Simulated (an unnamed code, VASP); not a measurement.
One calculation of MoSeS, two programs

INCAR

```
PREC = Accurate
ENCUT = 400
EDIFF = 1E-6
ISMEAR = 0
SIGMA = 0.04
LREAL = F
LASPH = T
NELM = 120
ALGO = Normal
ISIF = 2
LWAVE = F
LCHARG = F
LDIPOL = T
IDIPOL = 3
DIPOL = 0.5 0.5 0.643
GGA = CA
NBANDS = 20
GGA_COMPAT = F
NELMDL = -8
```

File KPOINTS:

```
regular mesh
0
Gamma
  12 12 1
```

File POSCAR:

```
MoSeS
1.0
    3.1813233268      0.0000000000      0.0000000000
   -1.5906616634      2.7551068186      0.0000000000
    0.0000000000      0.0000000000     24.8279581040
S Mo Se
1 1 1
Direct
    0.6666666667      0.3333333333      0.5778627234
    0.0000000000      1.0000000000      0.6407839862
    0.6666666667      0.3333333333      0.7089875846
```

Input for the unnamed code:

```yaml
crystal:
  lattice:
    - [3.1813233268, 0.0, 0.0]
    - [-1.5906616634, 2.7551068186, 0.0]
    - [0.0, 0.0, 24.827958104]
  atoms:
    - { symbol: S, position: [0.6666666667, 0.3333333333, 0.5778627234] }
    - { symbol: Mo, position: [0.0, 1.0, 0.6407839862] }
    - { symbol: Se, position: [0.6666666667, 0.3333333333, 0.7089875846] }
basis:
  ecutwfc: 420
kpoints:
  mp_grid: { grid: [12, 12, 1] }
hamiltonian:
  xc: lda
  pseudopotentials: { kind: paw, paw: { folder: soft_1 } }
scf:
  occupations: { method: gaussian, width: 0.04 }
  n_extra_bands: 7
  max_iter: 160
output:
  forces: true
  eigenvalues: true
  write_density: true
  write_potential: true
  elf: true
  volumetric_format: npy
efield:
  axis: 3
  dipole_correction: true
```

Alike in both runs: task single point; functional LDA; k mesh 12 × 12 × 1; occupations gaussian, width 0.04 eV; no spin polarisation.

|  | VASP | unnamed code |
| --- | --- | --- |
| version | VASP 6.6.1 | unnamed code |
| potentials or method | VASP PAW LDA potentials, release 64 (S, Mo_sv, Se), cutoff 400 eV | scalar-relativistic, plane waves, PAW |
| valence electrons in the cell | 26 | 36 |

VASP gave:

| Property | Result |
| --- | --- |
| gap on the k mesh at the Fermi level (eV) | 1.69 |
| least direct gap on the mesh (eV) | 1.79 |
| rms of the force components (eV/Å) | 0.322 |

Estimate the unnamed code's values.

gap on the k mesh at the Fermi level (eV): 1.68; least direct gap on the mesh (eV): 1.79; rms of the force components (eV/Å): 0.316.

The unnamed code warns that its potentials were made for another functional, while VASP's fit it. LDA's correlation is that of Perdew and Zunger in VASP and of Perdew and Wang (1992) in the unnamed code. Atom by atom the forces differ by 0.034 eV/Å (rms over components). VASP's potentials hold 26 valence electrons a cell and the unnamed code's 36, so a difference there can come from the potentials and not from the codes. The unnamed code's warnings: xc potential rough in thin density.

How long it took:

- unnamed code: 4.8 s of wall time on 2 threads of an Intel Xeon 6975P-C (Granite Rapids), started by `dft run input.yaml --threads 2 --pin off --max-ram 5120MiB --backend cpu --events-out ev --progress --plain --runs-dir out`.

Each run was timed once on a shared host, so it is rough. A time includes anything else that the run computed. The unnamed code was a development build.
